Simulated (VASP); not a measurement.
Wanted: the native input for a VASP 6.6.1 run.

```
Task                   : single point
Functional             : LDA
Potentials or basis    : VASP PAW LDA potentials, release 64 (Mg, S)
Cutoff                 : 600 eV
k mesh                 : 6 × 6 × 6
Occupations            : gaussian, width 0.02 eV
Spin                   : no spin polarisation
Dipole correction      : no
Further INCAR settings : ALGO = Normal; EDIFF = 1e-06; NBANDS = 16
```

The structure of MgS lies in POSCAR:

```
MgS
1.0
    3.5812699234      0.0000000000      0.0000000000
    0.0000000000      3.5812699234      0.0000000000
    0.0000000000      0.0000000000      5.1823001240
Mg S
2 2
Direct
    0.0000000000      0.0000000000      0.0000000000
    0.5000000000      0.5000000000      0.5000000000
    0.5000000000      0.5000000000      0.0000000000
    0.0000000000      0.0000000000      0.5000000000
```

One way to write it, as run:

INCAR

```
ALGO = Normal
EDIFF = 1E-6
ENCUT = 600
GGA = CA
GGA_COMPAT = False
ISIF = 2
ISMEAR = 0
LASPH = True
LCHARG = False
LREAL = False
LWAVE = False
NBANDS = 16
NELM = 120
PREC = Accurate
SIGMA = 0.02
```

KPOINTS

```
k-points
0
Gamma
  6 6 6
```

Potentials or basis: VASP PAW LDA potentials, release 64 (Mg, S).

Launch:

```bash
$ cat potpaw_LDA.64/Mg/POTCAR potpaw_LDA.64/S/POTCAR > POTCAR
$ mpirun -np 1 vasp_std > vasp.out
```

Results of the run:

| Item | Value |
| --- | --- |
| Pressure | 0.8 GPa |
| Band gap on the k mesh | 2.58 eV |

Run time: 28 s on 1 thread of Intel Xeon 8481C (shared host), peak memory 0.19 GiB.
